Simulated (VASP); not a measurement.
Rb2HgHF2:

```
Rb Hg H F
1.0
     2.92468    0.00000    0.00000
     0.00000    2.92468    0.00000
     0.00000    0.00000   12.64603
Rb Hg H F
2 1 1 2
Direct
  0.00000 0.00000 0.12122
  0.00000 0.00000 0.87878
  0.00000 0.00000 0.50000
  0.50000 0.50000 0.00000
  0.00000 0.00000 0.65104
  0.00000 0.00000 0.34896
```

- Program: VASP 6.6.1
- Task: relaxation of cell and atoms
- Functional: PBE
- Dispersion: D3(BJ)
- Potentials or basis: VASP PAW PBE potentials, release 64 (Rb_sv, Hg, H, F)
- Cutoff: 600 eV
- k mesh: 6 × 6 × 2
- Occupations: gaussian, width 0.1 eV
- Spin: no spin polarisation

At the start: pressure 17.6 GPa; volume 18.03 Å³/atom.

Problem. Where does the relaxation end?

Solution. Over 12 steps the energy falls by 621.2 meV/atom and the volume is 26.04 Å³/atom (+44.5 %); space group P4/mmm (No. 123, to 0.1 Å) before and after.

The path:
```csv
step,energy change (eV),largest force (eV/Å),pressure (GPa),volume (Å³)
1,0.0000,4.8025,17.56,108.17
2,-2.0756,1.2710,-1.32,142.09
3,-2.0956,1.3557,-0.04,136.20
4,-3.4576,0.8016,-0.34,146.51
5,-3.6980,0.5267,0.87,152.96
6,-3.7143,0.1389,0.47,151.58
7,-3.7147,0.2129,0.54,151.87
8,-3.7229,0.0936,0.13,154.20
9,-3.7244,0.0304,-0.13,155.71
10,-3.7267,0.0497,-0.02,156.31
11,-3.7267,0.0494,-0.03,156.30
12,-3.7272,0.0361,-0.03,156.27
```

Final structure:
```
Rb Hg H F
1.0
     3.50407    0.00000    0.00000
     0.00000    3.50407    0.00000
     0.00000    0.00000   12.72697
Rb Hg H F
2 1 1 2
Direct
  0.00000 0.00000 0.13619
  0.00000 0.00000 0.86381
  0.00000 0.00000 0.50000
  0.50000 0.50000 0.00000
  0.00000 0.00000 0.67711
  0.00000 0.00000 0.32289
```

Caveat: the volume moved by over 15 % at a fixed basis, so the end points are rough; an odd number of electrons without spin polarisation forces a metal; a magnetic or distorted state may lie lower.

Run time: the PBE+D3(BJ) cell relaxation behind this (6 atoms in its input) needed 9.5 min of wall time on one MPI rank of Intel Xeon Platinum 8488C (Sapphire Rapids). Launch command: `mpirun -np 1 vasp_std > vasp.out`. The host was shared with other jobs, which can slow a run.
